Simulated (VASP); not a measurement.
# PtSe2 (P-3m1) in VASP: further runs

PtSe2 is run at these levels: PBE+D3(BJ); tasks: relaxation of shape and atoms at fixed volume.

Program: VASP 6.6.1. These are calculated values, not measurements. Logs are shortened: lines on timing, memory, paths and dates and some standing lists are left out, and cuts for length are marked.

## (1) The cell of the first run

It takes space group P-3m1 (No. 164, trigonal). The conventional cell has a = 3.721 Å, b = 3.721 Å, c = 4.658 Å, α = 90.00°, β = 90.00°, γ = 120.00°. Pt (site symmetry -3m) has 6 Se at 2.49 Å within 3.3 Å. Within 3.4 Å of Se (site symmetry 3m) lie 3 Pt at 2.49 Å and 6 Se at 3.03 to 3.32 Å.

## (2) Relaxation of shape and atoms at fixed volume, PBE+D3(BJ) (18.62 Å³/atom)

The input, INCAR:

```
SYSTEM = PtSe2
PREC = Accurate
ENCUT = 600
EDIFF = 1E-7
ISMEAR = 0
SIGMA = 0.1
LREAL = .FALSE.
LASPH = .TRUE.
NELM = 100
ALGO = Normal
ISIF = 4
LWAVE = .FALSE.
LCHARG = .FALSE.
GGA = PE
IVDW = 12
IBRION = 2
NSW = 50
EDIFFG = -0.01
```

The input, KPOINTS:

```
Automatic mesh
0
G
  15 15 10
  0 0 0
```

The input, POSCAR:

```
PtSe2
1.0
    3.7208448974      0.0000000000      0.0000000000
   -1.8604224487      3.2223462047      0.0000000000
    0.0000000000      0.0000000000      4.6580909588
Pt Se
1 2
Direct
    0.0000000000      0.0000000000      0.0000000000
    0.3333333333      0.6666666667      0.2710309287
    0.6666666667      0.3333333333      0.7289690713
```

Potentials or basis: VASP PAW PBE potentials, release 64 (Pt, Se).

Command:

```console
$ cat potpaw_PBE.64/Pt/POTCAR potpaw_PBE.64/Se/POTCAR > POTCAR
$ mpirun -np 1 vasp_std > vasp.out
```

OUTCAR:

```text
SYSTEM = PtSe2
   PREC = Accurate
   ENCUT = 600
   EDIFF = 1E-7
   ISMEAR = 0
   LREAL = .FALSE.
   LASPH = .TRUE.
   NELM = 100
   ISIF = 4
   GGA = PE
   IVDW = 12
   IBRION = 2
   NSW = 50
   EDIFFG = -0.01
 IVDW          = 12

 ion  position               nearest neighbor table
   1  0.000  0.000  0.000-   2 2.49   3 2.49   3 2.49   2 2.49   3 2.49   2 2.49
   2  0.333  0.667  0.271-   1 2.49   1 2.49   1 2.49
   3  0.667  0.333  0.729-   1 2.49   1 2.49   1 2.49

  LATTYP: Found a hexagonal cell.
 ALAT       =     3.7208448974
 C/A-ratio  =     1.2518906558

  Lattice vectors:

 A1 = (   3.7208448974,   0.0000000000,   0.0000000000)
 A2 = (  -1.8604224487,   3.2223462047,   0.0000000000)
 A3 = (   0.0000000000,   0.0000000000,   4.6580909588)

Analysis of symmetry for initial positions (statically):
=====================================================================
 Subroutine PRICEL returns:
 Original cell was already a primitive cell.

 Routine SETGRP: Setting up the symmetry group for a
 hexagonal supercell.

 Subroutine GETGRP returns: Found 12 space group operations
 (whereof 12 operations were pure point group operations)
 out of a pool of 24 trial point group operations.

The static configuration has the point symmetry D_3d.

Analysis of symmetry for dynamics (positions and initial velocities):
=====================================================================
 Subroutine PRICEL returns:
 Original cell was already a primitive cell.

 Routine SETGRP: Setting up the symmetry group for a
 hexagonal supercell.

 Subroutine GETGRP returns: Found 12 space group operations
 (whereof 12 operations were pure point group operations)
 out of a pool of 24 trial point group operations.

The dynamic configuration has the point symmetry D_3d.

 Subroutine INISYM returns: Found 12 space group operations
 (whereof 12 operations are pure point group operations),
 and found     1 'primitive' translations

----------------------------------------------------------------------------------------

                                     Primitive cell

  volume of cell :      55.8498

  direct lattice vectors                    reciprocal lattice vectors
     3.720844897  0.000000000  0.000000000     0.268756164  0.155166443  0.000000000
    -1.860422449  3.222346205  0.000000000     0.000000000  0.310332887  0.000000000
     0.000000000  0.000000000  4.658090959     0.000000000  0.000000000  0.214680222

  length of vectors
     3.720844897  3.720844897  4.658090959     0.310332887  0.310332887  0.214680222

  position of ions in fractional coordinates (direct lattice)
     0.000000000  0.000000000  0.000000000
     0.333333333  0.666666667  0.271030929
     0.666666667  0.333333333  0.728969071

  ion indices of the primitive-cell ions
   primitive index   ion index
                 1           1
                 2           2
                 3           3

----------------------------------------------------------------------------------------

 KPOINTS: Automatic mesh

Automatic generation of k-mesh.
 Grid dimensions read from file:
 generate k-points for:   15   15   10

 Generating k-lattice:

  Cartesian coordinates                     Fractional coordinates (reciprocal lattice)
     0.017917078  0.010344430  0.000000000     0.066666667 -0.000000000  0.000000000
     0.000000000  0.020688859  0.000000000     0.000000000  0.066666667  0.000000000
     0.000000000  0.000000000  0.021468022     0.000000000  0.000000000  0.100000000

  Length of vectors
     0.020688859  0.020688859  0.021468022

  Shift w.r.t. Gamma in fractional coordinates (k-lattice)
     0.000000000  0.000000000  0.000000000

 Subroutine IBZKPT returns following result:
 ===========================================

 Found    238 irreducible k-points:

 Following reciprocal coordinates:
            Coordinates               Weight
  0.000000  0.000000  0.000000      1.000000
  0.066667  0.000000  0.000000      6.000000
  0.133333  0.000000  0.000000      6.000000
  0.200000 -0.000000  0.000000      6.000000
  0.266667  0.000000  0.000000      6.000000
  0.333333 -0.000000  0.000000      6.000000
[... 16 lines left out ...]
  0.333333  0.200000  0.000000     12.000000
  0.400000  0.200000  0.000000      6.000000
 [... further k-points ...]
   k-points           NKPTS =    238   k-points in BZ     NKDIM =    238   number of bands    NBANDS=     15
   number of dos      NEDOS =    301   number of ions     NIONS =      3
   total plane-waves  NPLWV =  36000
   dimension x,y,z NGX =    30 NGY =   30 NGZ =   40
   dimension x,y,z NGXF=    60 NGYF=   60 NGZF=   80
   ions per type =               1   2
   NGX,Y,Z   is equivalent  to a cutoff of  13.40, 13.40, 14.28 a.u.
   NGXF,Y,Z  is equivalent  to a cutoff of  26.81, 26.81, 28.55 a.u.
 SYSTEM =  PtSe2
   PREC   = accura    normal or accurate (medium, high low for compatibility)
   ISTART =      0    job   : 0-new  1-cont  2-samecut
   ICHARG =      2    charge: 1-file 2-atom 10-const
   ISPIN  =      1    spin polarized calculation?
   LNONCOLLINEAR =      F non collinear calculations
   LSORBIT =      F    spin-orbit coupling
   LASPH  =      T    aspherical Exc in radial PAW
   ENCUT  =  600.0 eV  44.10 Ry    6.64 a.u.   7.43  7.43  9.30*2*pi/ulx,y,z
   NELM   =    100;   NELMIN=  2; NELMDL= -5     # of ELM steps
   EDIFF  = 0.1E-06   stopping-criterion for ELM
   LREAL  =      F    real-space projection
   EDIFFG = -.1E-01   stopping-criterion for IOM
   NSW    =     50    number of steps for IOM
   IBRION =      2    ionic relax: 0-MD 1-quasi-New 2-CG
   NFREE  =      1    steps in history (QN), initial steepest desc. (CG)
   ISIF   =      4    stress and relaxation
   ISYM   =      2    0-nonsym 1-usesym 2-fastsym
   POTIM  = 0.5000    time-step for ionic-motion
   TEBEG  =    0.0;   TEEND  =   0.0 temperature during run
   PSTRESS=    0.0 pullay stress
   NELECT =      22.0000    total number of electrons
   NUPDOWN=      -1.0000    fix difference up-down
   EMIN   =  10.00;   EMAX   =-10.00  energy-range for DOS
   EFERMI =   0.00;   METHOD = LEGACY
   ISMEAR =     0;   SIGMA  =   0.10  broadening in eV -4-tet -1-fermi 0-gaus
   EFERMI_NEDOS =   21; number of points for ismear=-14 and -15
   IALGO  =     38    algorithm
   IMIX   =      4    mixing-type and parameters
     AMIX     =   0.40;   BMIX     =  1.00
     AMIX_MAG =   1.60;   BMIX_MAG =  1.00
  volume/ion in A,a.u.               =      18.62       125.63
  Fermi-wavevector in a.u.,A,eV,Ry     =   1.200075  2.267813 19.594847  1.440181
  Thomas-Fermi vector in A             =   2.335921
   LORBIT       =      0    0 simple, 1 ext, 2 COOP (PROOUT), +10 PAW based schemes
   GGA     = PE    functional components
   LHFCALC =     F    Hartree Fock is set to
   AEXX    =    0.0000 exact exchange contribution
   IVDW    =    12    specifies the selected vdW correction
   LEPSILON=     F    determine dielectric tensor
   LRPA    =     F    only Hartree local field effects (RPA)
 conjugate gradient relaxation of ions
 non-spin polarized calculation
 Gauss-broadening in eV      SIGMA  =   0.10
  energy-cutoff  :      600.00
  volume of cell :       55.85
 maximum number of plane-waves:      1891
 NGX is ok and might be reduce to    30

--------------------------------------- Ionic step        1  -------------------------------------------

 number of electron      21.9999998 magnetization

 Free energy of the ion-electron system (eV)
  ---------------------------------------------------
  ext. energy  EPLUGINS =         0.00000000
  ---------------------------------------------------
  free energy    TOTEN  =       -14.04384248 eV

  energy without entropy =      -14.04027230  energy(sigma->0) =      -14.04205739

------------------------ aborting loop because EDIFF is reached ----------------------------------------

 Edisp (eV)   -1.56646

 E8    (eV) :    -0.6728

  FORCE on cell =-STRESS in cart. coord.  units (eV):
  Direction    XX          YY          ZZ          XY          YZ          ZX
  --------------------------------------------------------------------------------------
  -------------------------------------------------------------------------------------
  Total       2.50743     2.50743     2.00187     0.00000    -0.00000     0.00000
  in kB      71.93121    71.93121    57.42828     0.00000    -0.00000     0.00000
  external pressure =       67.10 kB  Pullay stress =        0.00 kB
[... 186 lines left out ...]
  energy  without entropy=      -15.6177367571  energy(sigma->0) =      -15.61934502

--------------------------------------- Ionic step        6  -------------------------------------------

 number of electron      22.0000001 magnetization

 Free energy of the ion-electron system (eV)
  ---------------------------------------------------
  ext. energy  EPLUGINS =         0.00000000
  ---------------------------------------------------
  free energy    TOTEN  =       -14.05349341 eV

  energy without entropy =      -14.05026607  energy(sigma->0) =      -14.05187974

 E-fermi :   7.5007     XC(G=0): -11.1720

 val. band max:        7.4780832509   @ k =   0.0667   0.0000   0.2000
 cond. band min:       7.5141501746   @ k =   0.0000   0.3333   0.3000
 fundamental gap:      0.0360669236
 Fermi energy:         7.5007244549

 k-point     1 :       0.0000    0.0000    0.0000
  band No.  band energies     occupation
      1      -8.6215      2.00000
      2      -4.9408      2.00000
      3       0.0618      2.00000
      4       1.0524      2.00000
      5       1.0524      2.00000
      6       3.6135      2.00000
      7       3.6135      2.00000
      8       4.9848      2.00000
      9       6.4866      2.00000
     10       6.4866      2.00000
     11       8.3180      0.00000
     12       8.3180      0.00000
     13       8.4630      0.00000
     14      10.6506      0.00000
     15      11.8923      0.00000
[... 397 lines left out ...]
 k-point    24 :       0.4000    0.2000    0.0000
  band No.  band energies     occupation
      1      -6.5684      2.00000
      2      -6.2435      2.00000
      3       0.1987      2.00000
      4       1.4273      2.00000
      5       1.7376      2.00000
      6       2.5346      2.00000
      7       3.1309      2.00000
      8       3.9687      2.00000
      9       4.6442      2.00000
     10       5.0588      2.00000
     11       6.0871      2.00000
     12       7.5482      0.50164
     13       8.5725      0.00000
     14      11.6418      0.00000
     15      14.3203      0.00000

 [... further k-points ...]

------------------------ aborting loop because EDIFF is reached ----------------------------------------

 Edisp (eV)   -1.56752

 E8    (eV) :    -0.6734

  FORCE on cell =-STRESS in cart. coord.  units (eV):
  Direction    XX          YY          ZZ          XY          YZ          ZX
  --------------------------------------------------------------------------------------
  -------------------------------------------------------------------------------------
  Total       1.66180     1.66180     1.66063     0.00000     0.00000    -0.00000
  in kB      47.67252    47.67252    47.63888     0.00000     0.00000    -0.00000
  external pressure =       47.66 kB  Pullay stress =        0.00 kB
[... 18 lines left out ...]
  FREE ENERGIE OF THE ION-ELECTRON SYSTEM (eV)
  ---------------------------------------------------
  free  energy   TOTEN  =       -15.6210104959 eV

  energy  without entropy=      -15.6177831532  energy(sigma->0) =      -15.61939682

 reached required accuracy - stopping structural energy minimisation
```

It took 17 min on 1 thread of Intel Xeon Platinum 8259CL at 2.50GHz (Skylake/Cascade Lake), shared host; peak memory 0.41 GiB.

What came out:

| Property | Result |
| --- | --- |
| Free energy | -15.6210 eV |
| Energy gained by relaxing | 3.6 meV/atom |
| Ionic steps | 6 |
| Pressure after relaxing | 4.8 GPa |
| Band gap on the k mesh | zero (bands 11 and 12 overlap by 1.02 eV) |
| Dispersion energy per atom | -0.523 eV |

The path:
```tsv
step	energy change (eV)	largest force (eV/Å)	pressure (GPa)	volume (Å³)
1	0.0000	0.3343	6.71	55.85
2	-0.0091	0.1040	5.47	55.85
3	-0.0104	0.0295	4.78	55.85
4	-0.0104	0.0223	4.82	55.85
5	-0.0106	0.0099	4.79	55.85
6	-0.0107	0.0008	4.77	55.85
```

Final structure:
```xyz
3
Lattice="3.7427 0.0000 0.0000 -1.8713 3.2413 0.0000 0.0000 0.0000 4.6039" Properties=species:S:1:pos:R:3 pbc="T T T"
Pt    0.0000    0.0000    4.6039
Se    0.0000    2.1608    1.2709
Se    1.8713    1.0804    3.3330
```

Caveat: spin-orbit coupling is left out, which moves the levels of the heavy elements.

## (3) Relaxation of shape and atoms at fixed volume, PBE+D3(BJ) (19.21 Å³/atom)

This run uses another cell than the first one, of 19.21 Å³/atom.

The input, INCAR:

```
SYSTEM = PtSe2
  PREC = Accurate
  ENCUT = 600
  EDIFF = 1E-6
  ISMEAR = 0
  SIGMA = 0.1
  LREAL = .FALSE.
  LASPH = .TRUE.
  NELM = 100
  ALGO = Normal
  ISIF = 4
  LWAVE = .FALSE.
  LCHARG = .FALSE.
  GGA = PE
  IVDW = 12
  IBRION = 2
  NSW = 50
  EDIFFG = -0.01
```

KPOINTS is that of step 2.

The input, POSCAR:

```
PtSe2
1.0
    3.7333590080      0.0000000000      0.0000000000
   -1.8666795040      3.2331837424      0.0000000000
    0.0000000000      0.0000000000      4.7745832485
Pt Se
1 2
Direct
    0.0000000000      0.0000000000      0.0000000000
    0.3333333333      0.6666666667      0.2654558731
    0.6666666667      0.3333333333      0.7345441269
```

Potentials or basis: VASP PAW PBE potentials, release 64 (Pt, Se).

Command:

```console
$ cat potpaw_PBE.64/Pt/POTCAR potpaw_PBE.64/Se/POTCAR > POTCAR
$ mpirun -np 1 vasp_std > vasp.out
```

OUTCAR:

```text
SYSTEM = PtSe2
   PREC = Accurate
   ENCUT = 600
   EDIFF = 1E-6
   ISMEAR = 0
   LREAL = .FALSE.
   LASPH = .TRUE.
   NELM = 100
   ISIF = 4
   GGA = PE
   IVDW = 12
   IBRION = 2
   NSW = 50
   EDIFFG = -0.01
 IVDW          = 12

 ion  position               nearest neighbor table
   1  0.000  0.000  0.000-   2 2.50   3 2.50   3 2.50   2 2.50   3 2.50   2 2.50
   2  0.333  0.667  0.265-   1 2.50   1 2.50   1 2.50
   3  0.667  0.333  0.735-   1 2.50   1 2.50   1 2.50

  LATTYP: Found a hexagonal cell.
 ALAT       =     3.7333590080
 C/A-ratio  =     1.2788974321

  Lattice vectors:

 A1 = (   3.7333590080,   0.0000000000,   0.0000000000)
 A2 = (  -1.8666795040,   3.2331837424,   0.0000000000)
 A3 = (   0.0000000000,   0.0000000000,   4.7745832485)

Analysis of symmetry for initial positions (statically):
=====================================================================
 Subroutine PRICEL returns:
 Original cell was already a primitive cell.

 Routine SETGRP: Setting up the symmetry group for a
 hexagonal supercell.

 Subroutine GETGRP returns: Found 12 space group operations
 (whereof 12 operations were pure point group operations)
 out of a pool of 24 trial point group operations.

The static configuration has the point symmetry D_3d.

Analysis of symmetry for dynamics (positions and initial velocities):
[... 161 lines left out ...]
  free energy    TOTEN  =       -14.12941963 eV

  energy without entropy =      -14.12565169  energy(sigma->0) =      -14.12753566

------------------------ aborting loop because EDIFF is reached ----------------------------------------

 Edisp (eV)   -1.51602

 E8    (eV) :    -0.6511
[... 196 lines left out ...]
--------------------------------------- Ionic step        6  -------------------------------------------

 number of electron      22.0000003 magnetization

 Free energy of the ion-electron system (eV)
  ---------------------------------------------------
  ext. energy  EPLUGINS =         0.00000000
  ---------------------------------------------------
  free energy    TOTEN  =       -14.14050093 eV

  energy without entropy =      -14.13681535  energy(sigma->0) =      -14.13865814

 E-fermi :   7.0822     XC(G=0): -10.9965

 val. band max:        7.0721057347   @ k =   0.0000   0.3333   0.3000
 cond. band min:       7.0823872945   @ k =   0.3333   0.3333   0.0000
 fundamental gap:      0.0102815598
 Fermi energy:         7.0821971780

 k-point     1 :       0.0000    0.0000    0.0000
  band No.  band energies     occupation
      1      -8.7865      2.00000
      2      -5.4131      2.00000
      3      -0.1787      2.00000
      4       0.7699      2.00000
      5       0.7699      2.00000
      6       3.2625      2.00000
      7       3.2625      2.00000
      8       4.6002      2.00000
      9       6.0846      2.00000
     10       6.0846      2.00000
     11       7.9823      0.00000
     12       8.0316      0.00000
     13       8.0316      0.00000
     14      10.3343      0.00000
[... 401 lines left out ...]
      2      -6.5510      2.00000
      3      -0.0224      2.00000
      4       1.1424      2.00000
      5       1.5107      2.00000
      6       2.1978      2.00000
      7       2.7603      2.00000
      8       3.6170      2.00000
      9       4.2601      2.00000
     10       4.6095      2.00000
     11       5.6578      2.00000
     12       7.1542      0.30865
     13       8.0526      0.00000
     14      11.2267      0.00000
     15      13.9236      0.00000

 [... further k-points ...]

------------------------ aborting loop because EDIFF is reached ----------------------------------------

 Edisp (eV)   -1.51745

 E8    (eV) :    -0.6520
[... 26 lines left out ...]
  FREE ENERGIE OF THE ION-ELECTRON SYSTEM (eV)
  ---------------------------------------------------
  free  energy   TOTEN  =       -15.6579472253 eV

  energy  without entropy=      -15.6542616430  energy(sigma->0) =      -15.65610443

 reached required accuracy - stopping structural energy minimisation
```

CONTCAR:

```text
PtSe2
   1.00000000000000
     3.7588465999505161    0.0000000000000000    0.0000000000000000
    -1.8794232999752580    3.2552566445143882    0.0000000000000000
    -0.0000000000000000    0.0000000000000000    4.7100527889237123
  Pt              Se
     1     2
Direct
     0.0000000000000000    0.0000000000000000    0.0000000000000000
     0.3333333332999970    0.6666666667000030    0.2710768293658437
     0.6666666667000030    0.3333333332999970    0.7289231706341563

  0.00000000E+00  0.00000000E+00  0.00000000E+00
  0.00000000E+00  0.00000000E+00  0.00000000E+00
  0.00000000E+00  0.00000000E+00  0.00000000E+00
```

Wall time 14 min (1 thread of Intel Xeon Platinum 8259CL at 2.50GHz (Skylake/Cascade Lake), shared host); peak memory 0.42 GiB.

What came out:

```yaml
Free_energy: -15.6579 eV
Energy_gained_by_relaxing: 4.2 meV/atom
Ionic_steps: 6
Pressure_after_relaxing: 2.0 GPa
Band_gap_on_the_k_mesh: zero (bands 11 and 12 overlap by 1.06 eV)
Dispersion_energy_per_atom: -0.506 eV
```

Step by step:
| step | energy change (eV) | largest force (eV/Å) | pressure (GPa) | volume (Å³) |
| --- | --- | --- | --- | --- |
| 1 | 0.0000 | 0.3358 | 4.21 | 57.63 |
| 2 | -0.0098 | 0.1290 | 2.96 | 57.63 |
| 3 | -0.0121 | 0.0349 | 2.02 | 57.63 |
| 4 | -0.0121 | 0.0276 | 2.06 | 57.63 |
| 5 | -0.0124 | 0.0120 | 2.02 | 57.63 |
| 6 | -0.0125 | 0.0009 | 2.00 | 57.63 |

Final structure:
```yaml
crystal:
  lattice:
    - [3.75885, 0.00000, 0.00000]
    - [-1.87942, 3.25526, 0.00000]
    - [0.00000, 0.00000, 4.71005]
  atoms:
    - { symbol: Pt, position: [0.00000, 0.00000, 0.00000] }
    - { symbol: Se, position: [0.33333, 0.66667, 0.27108] }
    - { symbol: Se, position: [0.66667, 0.33333, 0.72892] }
```

Caveat: spin-orbit coupling is left out, which moves the levels of the heavy elements.

The gap in the log of VASP goes by the Fermi energy; the results here count the filled bands.